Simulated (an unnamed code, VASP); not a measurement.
Al3N2 in VASP and in the unnamed code

Contents of INCAR:

```
SYSTEM = Al3N2
  PREC = Accurate
  ENCUT = 600
  EDIFF = 1E-7
  ISMEAR = 0
  SIGMA = 0.1
  LREAL = .FALSE.
  LASPH = .TRUE.
  NELM = 120
  ALGO = Normal
  ISIF = 3
  LWAVE = .FALSE.
  LCHARG = .FALSE.
  GGA = PE
  IBRION = 2
  NSW = 100
  EDIFFG = -0.01
  GGA_COMPAT = .FALSE.
  NELMIN = 4
```

File KPOINTS:

```
regular mesh
0
G
  8 14 6
  0 0 0
```

File POSCAR:

```
Al3N2
1.0
    5.2637502438      0.0000000000      0.0000000000
    0.0000000000      2.7811990403      0.0000000000
   -0.7665201454      0.0000000000      7.9007604876
Al N
6 4
Direct
    0.7536847355      0.2500000000      0.9710817116
    0.2463152645      0.7500000000      0.0289182884
    0.4061499214      0.7500000000      0.7116897771
    0.8998664152      0.7500000000      0.6317480689
    0.5938500786      0.2500000000      0.2883102229
    0.1001335848      0.2500000000      0.3682519311
    0.3182755558      0.7500000000      0.2775443712
    0.8276002520      0.7500000000      0.3850605638
    0.1723997480      0.2500000000      0.6149394362
    0.6817244442      0.2500000000      0.7224556288
```

Input for the unnamed code:

```yaml
crystal:
  lattice:
    - [5.2637502438, 0.0, 0.0]
    - [0.0, 2.7811990403, 0.0]
    - [-0.7665201454, 0.0, 7.9007604876]
  atoms:
    - { symbol: Al, position: [0.7536847355, 0.25, 0.9710817116] }
    - { symbol: Al, position: [0.2463152645, 0.75, 0.0289182884] }
    - { symbol: Al, position: [0.4061499214, 0.75, 0.7116897771] }
    - { symbol: Al, position: [0.8998664152, 0.75, 0.6317480689] }
    - { symbol: Al, position: [0.5938500786, 0.25, 0.2883102229] }
    - { symbol: Al, position: [0.1001335848, 0.25, 0.3682519311] }
    - { symbol: "N", position: [0.3182755558, 0.75, 0.2775443712] }
    - { symbol: "N", position: [0.827600252, 0.75, 0.3850605638] }
    - { symbol: "N", position: [0.172399748, 0.25, 0.6149394362] }
    - { symbol: "N", position: [0.6817244442, 0.25, 0.7224556288] }
basis:
  ecutwfc: 420
kpoints:
  mp_grid: { grid: [8, 14, 6] }
hamiltonian:
  xc: pbe
scf:
  occupations: { method: gaussian, width: 0.1 }
output:
  forces: true
  stress: true
  eigenvalues: true
relax:
  adjacent_minimum: "off"
  f_tol: 0.01
  max_steps: 80
  cell: { stress_tol: 0.05 }
```

Change from the starting cell: the structure that the rattled cell fell into.

Alike in both runs: task relaxation of cell and atoms; functional PBE; k mesh 8 × 14 × 6; occupations gaussian, width 0.1 eV; no spin polarisation.

|  | VASP | unnamed code |
| --- | --- | --- |
| version | VASP 6.6.1 | unnamed code |
| potentials or method | VASP PAW PBE potentials, release 64 (Al, N), cutoff 600 eV | scalar-relativistic, plane waves, PAW |
| valence electrons in the cell | 38 | 38 |

```tsv
	VASP	unnamed code	unnamed code less VASP
gap on the k mesh at the Fermi level, each at its own relaxed structure (eV)	none	none	-
relaxed volume (Å³/atom)	11.54	11.55	+0.019
relaxed cell length with the largest relative difference (Å)	7.910	7.916	+0.0062
```

A gap of «none» marks a metal or a gap that the smearing closes.

Run times:

|  | VASP | unnamed code |
| --- | --- | --- |
| wall time | not given | 293 s |
| run on | 1 core | 1 thread |
| processor | Intel Xeon 8259CL | Arm Neoverse V1 |
| launch command | `mpirun -np 1 vasp_std > vasp.out` | `dft run input.yaml --threads 1 --pin off --max-ram 2560MiB --backend cpu --events-out ev --progress --plain --runs-dir out` |

Each time is that of a single run on a shared host, so it is rough. The unnamed code's time covers its whole relaxation, of 7 steps. The unnamed code was a development build. These times show the scale of the cost.
